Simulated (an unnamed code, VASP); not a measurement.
Two plane-wave programs on GaAs

```
Ga As
1.0
     0.10738    2.88765    2.88765
     2.88765    0.10738    2.88765
     2.88765    2.88765    0.10738
Ga As
1 1
Direct
  0.00207 0.00207 0.00207
  0.24793 0.24793 0.24793
```

Alike in both runs: functional LDA; k mesh 10 × 10 × 10; no spin polarisation.

The unnamed code relaxed the structure, and its values are those at the end. VASP's run is a single point on that final structure, the one shown.

|  | VASP | unnamed code |
| --- | --- | --- |
| version | VASP 6.6.1 | unnamed code |
| potentials or method | VASP PAW LDA potentials, release 64 (Ga_d, As) | scalar-relativistic, plane waves, PAW |
| plane-wave cutoff (eV) | 520 | 420 |
| occupations | gaussian, width 0.01 eV | fixed |
| valence electrons in the cell | 18 | 28 |

VASP gave:

- gap on the k mesh at the Fermi level (eV): 0.07
- least direct gap on the mesh (eV): 0.07
- pressure (GPa): -1.9
- rms of the force components (eV/Å): 0.004

Question: Which values does the unnamed code return?

Answer: gap on the k mesh at the Fermi level (eV): 0.03; least direct gap on the mesh (eV): 0.03; pressure (GPa): -2.2; rms of the force components (eV/Å): 0.000.

LDA's correlation is that of Perdew and Zunger in VASP and of Perdew and Wang (1992) in the unnamed code. VASP's potentials hold 18 valence electrons a cell and the unnamed code's 28, so a difference there can come from the potentials and not from the codes. The unnamed code's warnings: stress scf threshold loose.

Run times:

|  | unnamed code | VASP |
| --- | --- | --- |
| wall time | 11 s | not given |
| run on | 8 threads | 1 core |
| processor | Arm Neoverse N1 | Intel Xeon Platinum 8559C (Emerald Rapids) |
| launch command | `dft run input.yaml --threads 8 --pin off --max-ram 12288MiB --backend cpu --events-out ev --progress --plain --runs-dir out` | `mpirun -np 1 vasp_std > vasp.out` |

Each run was timed once on a shared host, so it is rough. The unnamed code's time covers its whole relaxation, of 5 steps. The unnamed code was a development build.
